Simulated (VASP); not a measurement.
# W16N (a cell with a defect) in VASP: further runs

W16N (a cell with a defect) is run at these levels: PBE; tasks: single point.

Everything below comes from runs of VASP 6.6.1. Logs are shortened: lines on timing, memory, paths and dates and some standing lists are left out, and cuts for length are marked.

**1. The cell of the first run**

The cell holds a defect, 17 atoms: a = 6.320 Å, b = 6.320 Å, c = 6.320 Å, α = 90.00°, β = 90.00°, γ = 90.00°.

**2. Single point, PBE**

INCAR reads:

```
SYSTEM = W16N
PREC     = Accurate       ! precision mode
ENCUT    = 520            ! plane-wave cutoff, eV
EDIFF    = 1E-7           ! SCF threshold, eV
ISMEAR   = 0              ! smearing method
SIGMA    = 0.1            ! smearing width, eV
LREAL    = Auto         
LASPH    = .True.         ! aspherical terms in the spheres
NELM     = 100            ! most SCF steps
ALGO     = Normal         ! electronic algorithm
ISIF     = 2              ! what is computed and relaxed
LWAVE    = .False.        ! write WAVECAR
LCHARG   = .False.        ! write CHGCAR
GGA      = PE             ! functional
NBANDS   = 128            ! bands
KPAR     = 2
```

KPOINTS reads:

```
Automatic mesh
0
Gamma
  3 3 3
  0 0 0
```

POSCAR reads:

```
W16N
1.0
    6.3200000000      0.0000000000      0.0000000000
    0.0000000000      6.3200000000      0.0000000000
    0.0000000000      0.0000000000      6.3200000000
W N
16 1
Direct
    0.0070567658     -0.0003547182     -0.0456808925
    0.5070938767     -0.0003351858     -0.0013815499
    0.0071387811      0.4996636930     -0.0013561859
    0.0070914997     -0.0003527927      0.5453216711
    0.2571455229      0.2496916320      0.2497867065
    0.5070636763      0.4996384634      0.0050139254
    0.5071472607     -0.0003382161      0.5010173223
    0.7570452976      0.2497036726      0.2497605764
    0.0070606958      0.4996642911      0.5009944941
    0.2571514481      0.7495981974      0.2497891167
    0.2659344862      0.2585176545      0.7497392812
    0.5071160153      0.4996381347      0.4945134745
    0.7570055294      0.7495718281      0.2497603243
    0.7482166431      0.2585368333      0.7497908834
    0.2659476796      0.7407809515      0.7497421112
    0.7481925840      0.7407537544      0.7497900107
    0.0070711377     -0.0003924932      0.2498064305
```

Potentials or basis: VASP PAW PBE potentials, release 64 (W_sv, N).

Launch:

```console
$ cat potpaw_PBE.64/W_sv/POTCAR potpaw_PBE.64/N/POTCAR > POTCAR
$ mpirun -np 2 vasp_std > vasp.out
```

OUTCAR:

```text
SYSTEM = W16N
   PREC = Accurate
   ENCUT = 520
   EDIFF = 1E-7
   ISMEAR = 0
   LREAL = Auto
   LASPH = .True.
   NELM = 100
   ISIF = 2
   GGA = PE

 ion  position               nearest neighbor table
   1  0.007  1.000  0.954-  17 1.87   4 2.58  14 2.65  16 2.65  11 2.65  15 2.65   8 2.91  13 2.91
                             5 2.91  10 2.91   2 3.17   3 3.17   3 3.17   2 3.17
   2  0.507  1.000  0.999-  14 2.73  16 2.73  11 2.73  15 2.73   8 2.74   5 2.74  13 2.74  10 2.74
                             7 3.14   6 3.16   6 3.16   1 3.17   1 3.17   7 3.18
   3  0.007  0.500  0.999-  15 2.73  11 2.73  16 2.73  14 2.73  10 2.74   5 2.74  13 2.74   8 2.74
                             9 3.15   6 3.16   6 3.16   1 3.17   1 3.17   9 3.17
   4  0.007  1.000  0.545-  17 1.87   1 2.58  11 2.65  15 2.65  14 2.65  16 2.65   5 2.91  10 2.91
                             8 2.91  13 2.91   7 3.17   9 3.17   9 3.17   7 3.17
   5  0.257  0.250  0.250-  17 2.24   6 2.72  12 2.72   3 2.74   2 2.74   7 2.74   9 2.74   1 2.91
                             4 2.91   8 3.16  10 3.16  10 3.16   8 3.16  11 3.16  11 3.16
   6  0.507  0.500  0.005-  16 2.69  14 2.69  11 2.69  15 2.69  13 2.72   5 2.72  10 2.72   8 2.72
                            12 3.09   3 3.16   2 3.16   2 3.16   3 3.16  12 3.23
   7  0.507  1.000  0.501-  14 2.73  16 2.73  11 2.73  15 2.73   8 2.74  13 2.74   5 2.74  10 2.74
                             2 3.14  12 3.16  12 3.16   4 3.17   4 3.17   2 3.18
   8  0.757  0.250  0.250-  17 2.24  12 2.72   6 2.72   2 2.74   3 2.74   7 2.74   9 2.74   1 2.91
                             4 2.91  13 3.16   5 3.16   5 3.16  14 3.16  13 3.16  14 3.16
   9  0.007  0.500  0.501-  15 2.73  16 2.73  11 2.73  14 2.73  13 2.74   8 2.74  10 2.74   5 2.74
                             3 3.15  12 3.16  12 3.16   4 3.17   4 3.17   3 3.17
  10  0.257  0.750  0.250-  17 2.23   6 2.72  12 2.72   3 2.74   2 2.74   9 2.74   7 2.74   1 2.91
                             4 2.91  13 3.16   5 3.16   5 3.16  15 3.16  13 3.16  15 3.16
  11  0.266  0.259  0.750-   4 2.65   1 2.65   6 2.69  12 2.69   9 2.73   7 2.73   3 2.73   2 2.73
                            15 3.05  14 3.05   5 3.16   5 3.16  14 3.27  15 3.27
  12  0.507  0.500  0.495-  16 2.69  14 2.69  11 2.69  15 2.69  13 2.72   8 2.72   5 2.72  10 2.72
                             6 3.09   9 3.16   7 3.16   7 3.16   9 3.16   6 3.23
  13  0.757  0.750  0.250-  17 2.23  12 2.72   6 2.72   2 2.74   3 2.74   9 2.74   7 2.74   1 2.91
                             4 2.91  10 3.16   8 3.16  16 3.16   8 3.16  10 3.16  16 3.16
  14  0.748  0.259  0.750-   4 2.65   1 2.65   6 2.69  12 2.69   7 2.73   9 2.73   2 2.73   3 2.73
                            16 3.05  11 3.05   8 3.16   8 3.16  11 3.27  16 3.27
  15  0.266  0.741  0.750-   4 2.65   1 2.65   6 2.69  12 2.69   9 2.73   7 2.73   3 2.73   2 2.73
                            16 3.05  11 3.05  10 3.16  10 3.16  11 3.27  16 3.27
  16  0.748  0.741  0.750-   4 2.65   1 2.65   6 2.69  12 2.69   7 2.73   9 2.73   2 2.73   3 2.73
                            14 3.05  15 3.05  13 3.16  13 3.16  15 3.27  14 3.27
  17  0.007  1.000  0.250-   1 1.87   4 1.87  10 2.23  13 2.23   8 2.24   5 2.24

  LATTYP: Found a simple cubic cell.
 ALAT       =     6.3200000000

  Lattice vectors:

 A1 = (   6.3200000000,   0.0000000000,   0.0000000000)
 A2 = (   0.0000000000,   6.3200000000,   0.0000000000)
 A3 = (   0.0000000000,   0.0000000000,   6.3200000000)
[... 166 lines left out ...]
     AMIX_MAG =   1.60;   BMIX_MAG =  1.00
  volume/ion in A,a.u.               =      14.85       100.21
  Fermi-wavevector in a.u.,A,eV,Ry     =   1.584782  2.994804 34.171502  2.511535
  Thomas-Fermi vector in A             =   2.684347
   LORBIT       =      0    0 simple, 1 ext, 2 COOP (PROOUT), +10 PAW based schemes
   GGA     = PE    functional components
   LHFCALC =     F    Hartree Fock is set to
   AEXX    =    0.0000 exact exchange contribution
   IVDW    =     0    specifies the selected vdW correction
   LEPSILON=     F    determine dielectric tensor
   LRPA    =     F    only Hartree local field effects (RPA)
 non-spin polarized calculation
 Gauss-broadening in eV      SIGMA  =   0.10
  energy-cutoff  :      520.00
  volume of cell :      252.44
 maximum number of plane-waves:      6859
   NGX = 23   NGY = 23   NGZ = 23

 number of electron     228.9999993 magnetization

 Free energy of the ion-electron system (eV)
  ---------------------------------------------------
  ext. energy  EPLUGINS =         0.00000000
  ---------------------------------------------------
  free energy    TOTEN  =      -213.28846493 eV

  energy without entropy =     -213.24502369  energy(sigma->0) =     -213.26674431

 E-fermi :  11.9470     XC(G=0): -13.7801

 val. band max:       11.9428848198   @ k =   0.3333   0.3333   0.0000
 cond. band min:      11.9521906718   @ k =   0.0000   0.3333   0.0000
 fundamental gap:      0.0093058520
 Fermi energy:        11.9470055545

 k-point     1 :       0.0000    0.0000    0.0000
  band No.  band energies     occupation
      1     -62.4422      2.00000
      2     -62.4089      2.00000
      3     -62.4088      2.00000
      4     -62.3995      2.00000
      5     -62.3435      2.00000
      6     -62.2736      2.00000
[... 1795 lines left out ...]
    125      13.6799      0.00000
    126      13.9249      0.00000
 [bands above 126 left out]

------------------------ aborting loop because EDIFF is reached ----------------------------------------

  FORCE on cell =-STRESS in cart. coord.  units (eV):
  Direction    XX          YY          ZZ          XY          YZ          ZX
  --------------------------------------------------------------------------------------
  -------------------------------------------------------------------------------------
  Total       21.7572371     21.7762460     43.0645829     -0.0039204     -0.0033345      0.0020091
  in kB      138.0902741    138.2109213    273.3251483     -0.0248820     -0.0211639      0.0127515
  external PRESSURE =     183.2087812 kB  Pullay stress =       0.0000000 kB

 VOLUME and BASIS-vectors are now :
 -----------------------------------------------------------------------------
  energy-cutoff  :      520.00
  volume of cell :      252.44
      direct lattice vectors                 reciprocal lattice vectors
     6.320000000  0.000000000  0.000000000     0.158227848  0.000000000  0.000000000
     0.000000000  6.320000000  0.000000000     0.000000000  0.158227848  0.000000000
     0.000000000  0.000000000  6.320000000     0.000000000  0.000000000  0.158227848

 POSITION                                       TOTAL-FORCE (eV/Angst)
 -----------------------------------------------------------------------------------
      0.04460      6.31776      6.03130         0.003218      0.000231     -0.102043
      3.20483      6.31788      6.31127        -0.002369     -0.001424     -0.000861
      0.04512      3.15787      6.31143        -0.005011     -0.001205     -0.003503
      0.04482      6.31777      3.44643        -0.003184     -0.000478      0.091626
      1.62516      1.57805      1.57865         0.019542      0.019676      0.000031
      3.20464      3.15772      0.03169         0.002709      0.000784      0.015573
[... 9 lines left out ...]
      4.72858      4.68156      4.73867        -0.004225     -0.000868      0.000253
      0.04469      6.31752      1.57878         0.002409      0.001739      0.003900
 -----------------------------------------------------------------------------------
    total drift:                               -0.017353      0.003583      0.001915

  FREE ENERGIE OF THE ION-ELECTRON SYSTEM (eV)
  ---------------------------------------------------
  free  energy   TOTEN  =      -213.2884649318 eV

  energy  without entropy=     -213.2450236930  energy(sigma->0) =     -213.26674431
```

Wall time 6.8 min (2 MPI ranks of Intel Xeon Platinum 8488C (Sapphire Rapids), shared host); peak memory 0.5 GiB.

Results:

```
Free energy            : -213.2885 eV
Pressure               : 18.3 GPa
Largest force          : 0.102 eV/Å
Band gap on the k mesh : zero (an odd number of electrons rules out a gap without spin polarisation)
```

Forces on the atoms (eV/Å):
```
W    0.003  0.000 -0.102
W   -0.002 -0.001 -0.001
W   -0.005 -0.001 -0.004
W   -0.003  0.000  0.092
W    0.020  0.020  0.000
W    0.003  0.001  0.016
W   -0.006 -0.002 -0.004
W   -0.019  0.020  0.003
W    0.004 -0.002 -0.003
W    0.019 -0.019  0.000
W    0.009  0.007  0.005
W   -0.005  0.000 -0.014
W   -0.017 -0.018  0.003
W   -0.007  0.002  0.000
W    0.008 -0.008  0.005
W   -0.004 -0.001  0.000
N    0.002  0.002  0.004
```

Levels at points of the mesh, in eV from the Fermi level:
| k point | band 111 | band 112 | band 113 | band 114 | band 115 | band 116 | band 117 | band 118 | band 119 | band 120 |
| --- | --- | --- | --- | --- | --- | --- | --- | --- | --- | --- |
| (0.00, 0.00, 0.00) | -0.59 | -0.55 | -0.55 | -0.36 | 0.36 | 0.36 | 0.47 | 0.49 | 0.49 | 0.84 |

Caveat: spin-orbit coupling is left out, which moves the levels of the heavy elements.

**3. Single point, PBE**

INCAR reads:

```
ALGO = Normal
EDIFF = 1E-7
ENCUT = 520
GGA = PE
ISIF = 2
ISMEAR = 0
KPAR = 2
LASPH = T
LCHARG = T
LREAL = Auto
LVHAR = T
LWAVE = F
NBANDS = 128
NELM = 80
PREC = Accurate
SIGMA = 0.1
```

KPOINTS reads:

```
k-points
0
Gamma
  3 3 3
```

POSCAR reads:

```
W16N
1.0
    6.3200000000      0.0000000000      0.0000000000
    0.0000000000      6.3200000000      0.0000000000
    0.0000000000      0.0000000000      6.3200000000
W N
16 1
Direct
    0.0070568038     -0.0003547468     -0.0456808544
    0.5070938291     -0.0003351266     -0.0013814873
    0.0071387658      0.4996637658     -0.0013561709
    0.0070914557     -0.0003528481      0.5453216772
    0.2571455696      0.2496916139      0.2497867089
    0.5070636076      0.4996384494      0.0050139241
    0.5071473101     -0.0003382911      0.5010172468
    0.7570452532      0.2497036392      0.2497606013
    0.0070607595      0.4996642405      0.5009944620
    0.2571514241      0.7495982595      0.2497890823
    0.2659344937      0.2585177215      0.7497392405
    0.5071159810      0.4996381329      0.4945134494
    0.7570055380      0.7495718354      0.2497602848
    0.7482166139      0.2585368671      0.7497908228
    0.2659476266      0.7407810127      0.7497420886
    0.7481925633      0.7407537975      0.7497900316
    0.0070712025     -0.0003925633      0.2498064873
```

Potentials or basis: VASP PAW PBE potentials, release 64 (W_sv, N).

Launch:

```console
$ cat potpaw_PBE.64/W_sv/POTCAR potpaw_PBE.64/N/POTCAR > POTCAR
$ mpirun -np 2 vasp_std > vasp.out
```

OUTCAR:

```text
EDIFF = 1E-7
   ENCUT = 520
   GGA = PE
   ISIF = 2
   ISMEAR = 0
   LASPH = T
   LREAL = Auto
   NELM = 80
   PREC = Accurate

 ion  position               nearest neighbor table
   1  0.007  1.000  0.954-  17 1.87   4 2.58  14 2.65  16 2.65  11 2.65  15 2.65   8 2.91  13 2.91
                             5 2.91  10 2.91   2 3.17   3 3.17   3 3.17   2 3.17
   2  0.507  1.000  0.999-  14 2.73  16 2.73  11 2.73  15 2.73   8 2.74   5 2.74  13 2.74  10 2.74
                             7 3.14   6 3.16   6 3.16   1 3.17   1 3.17   7 3.18
   3  0.007  0.500  0.999-  15 2.73  11 2.73  16 2.73  14 2.73  10 2.74   5 2.74  13 2.74   8 2.74
                             9 3.15   6 3.16   6 3.16   1 3.17   1 3.17   9 3.17
   4  0.007  1.000  0.545-  17 1.87   1 2.58  11 2.65  15 2.65  14 2.65  16 2.65   5 2.91  10 2.91
[... 2051 lines left out ...]
  external PRESSURE =     183.2087848 kB  Pullay stress =       0.0000000 kB

 VOLUME and BASIS-vectors are now :
 -----------------------------------------------------------------------------
  energy-cutoff  :      520.00
  volume of cell :      252.44
      direct lattice vectors                 reciprocal lattice vectors
     6.320000000  0.000000000  0.000000000     0.158227848  0.000000000  0.000000000
     0.000000000  6.320000000  0.000000000     0.000000000  0.158227848  0.000000000
     0.000000000  0.000000000  6.320000000     0.000000000  0.000000000  0.158227848

 POSITION                                       TOTAL-FORCE (eV/Angst)
 -----------------------------------------------------------------------------------
      0.04460      6.31776      6.03130         0.003212      0.000242     -0.102046
      3.20483      6.31788      6.31127        -0.002364     -0.001429     -0.000873
      0.04512      3.15787      6.31143        -0.005013     -0.001216     -0.003506
      0.04482      6.31777      3.44643        -0.003181     -0.000472      0.091636
      1.62516      1.57805      1.57865         0.019535      0.019680      0.000031
      3.20464      3.15772      0.03169         0.002717      0.000788      0.015571
[... 9 lines left out ...]
      4.72858      4.68156      4.73867        -0.004228     -0.000873      0.000252
      0.04469      6.31752      1.57878         0.002405      0.001743      0.003887
 -----------------------------------------------------------------------------------
    total drift:                               -0.017353      0.003584      0.001915

  FREE ENERGIE OF THE ION-ELECTRON SYSTEM (eV)
  ---------------------------------------------------
  free  energy   TOTEN  =      -213.2884649079 eV

  energy  without entropy=     -213.2450237039  energy(sigma->0) =     -213.26674431
```

It took 5.1 min on 2 MPI ranks of Intel Xeon Platinum 8488C (Sapphire Rapids), shared host; peak memory 0.5 GiB.

What came out:

| Item | Value |
| --- | --- |
| Free energy | -213.2885 eV |
| Pressure | 18.3 GPa |
| Largest force | 0.102 eV/Å |
| Band gap on the k mesh | zero (an odd number of electrons rules out a gap without spin polarisation) |

Forces on the atoms (eV/Å):
```
W    0.003  0.000 -0.102
W   -0.002 -0.001 -0.001
W   -0.005 -0.001 -0.004
W   -0.003  0.000  0.092
W    0.020  0.020  0.000
W    0.003  0.001  0.016
W   -0.006 -0.002 -0.004
W   -0.019  0.020  0.003
W    0.004 -0.002 -0.003
W    0.019 -0.019  0.000
W    0.009  0.007  0.005
W   -0.005  0.000 -0.014
W   -0.017 -0.018  0.003
W   -0.007  0.002  0.000
W    0.008 -0.008  0.005
W   -0.004 -0.001  0.000
N    0.002  0.002  0.004
```

Stress tensor (GPa, compression positive):
```
13.81  0.00  0.00
 0.00 13.82  0.00
 0.00  0.00 27.33
```

Caveat: spin-orbit coupling is left out, which moves the levels of the heavy elements.
